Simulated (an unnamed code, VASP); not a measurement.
**Two plane-wave programs on Yb**

```xyz
1
Lattice="0.0000 2.5197 2.5197 2.5197 0.0000 2.5197 2.5197 2.5197 0.0000" Properties=species:S:1:pos:R:3 pbc="T T T"
Yb    0.0000    0.0000    0.0000
```

Alike in both runs: task single point; functional LDA; k mesh 18 × 18 × 18; occupations fermi-dirac, width 0.05 eV; collinear spin.

|  | VASP | unnamed code |
| --- | --- | --- |
| version | VASP 6.6.1 | unnamed code |
| potentials or method | VASP PAW PBE potentials, release 64 (Yb) | plane waves (420 eV) with PAW, scalar-relativistic |
| plane-wave cutoff (eV) | 520 | 420 |
| valence electrons in the cell | 24 | 24 |

```tsv
	VASP	unnamed code	unnamed code less VASP
pressure (GPa)	-5.6	-1.6	+3.96
net moment per atom (μB)	0.00	0.00	0.000
```

VASP's potentials were made for PBE, not for LDA, and the unnamed code warns of the same on its side. LDA's correlation is that of Perdew and Zunger in VASP and of Perdew and Wang (1992) in the unnamed code. One of these differences is far larger than is usual between the two programs; its cause wasn't traced. The unnamed code's warnings: given moment on shells, seeded moment not kept.

Spin-orbit coupling is off throughout.
